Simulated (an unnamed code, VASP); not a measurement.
# YSb in VASP and in the unnamed code

```
Y Sb
1.0
     0.00000    3.09500    3.09500
     3.09500    0.00000    3.09500
     3.09500    3.09500    0.00000
Y Sb
1 1
Direct
  0.50000 0.50000 0.50000
  0.00000 0.00000 0.00000
```

Alike in both runs: task single point; functional PBEsol; k mesh 10 × 10 × 10; occupations gaussian, width 0.05 eV; no spin polarisation.

|  | VASP | unnamed code |
| --- | --- | --- |
| version | VASP 6.6.1 | unnamed code |
| potentials or method | VASP PAW PBE potentials, release 64 (Y_sv, Sb) | scalar-relativistic, plane waves, PAW |
| plane-wave cutoff (eV) | 500 | 420 |
| valence electrons in the cell | 16 | 26 |

|  | VASP | unnamed code | unnamed code less VASP |
| --- | --- | --- | --- |
| gap on the k mesh at the Fermi level (eV) | none | none | - |
| pressure (GPa) | -2.1 | -2.2 | -0.07 |

VASP's potentials were made for PBE, not for PBEsol. A gap of «none» marks a metal or a gap that the smearing closes. VASP's potentials hold 16 valence electrons a cell and the unnamed code's 26, so a difference there can come from the potentials and not from the codes.

Spin-orbit coupling is off throughout.

Cost of the runs:

- unnamed code: 19 s of wall time on 1 thread of an Arm Neoverse N1, started by `dft run input.yaml --threads 1 --pin off --max-ram 2560MiB --backend cpu --events-out ev --progress --plain --runs-dir out`.

Each time is that of a single run on a shared host, so it is rough. A run may also have computed things that aren't shown. The unnamed code was a development build. These times show the scale of the cost.
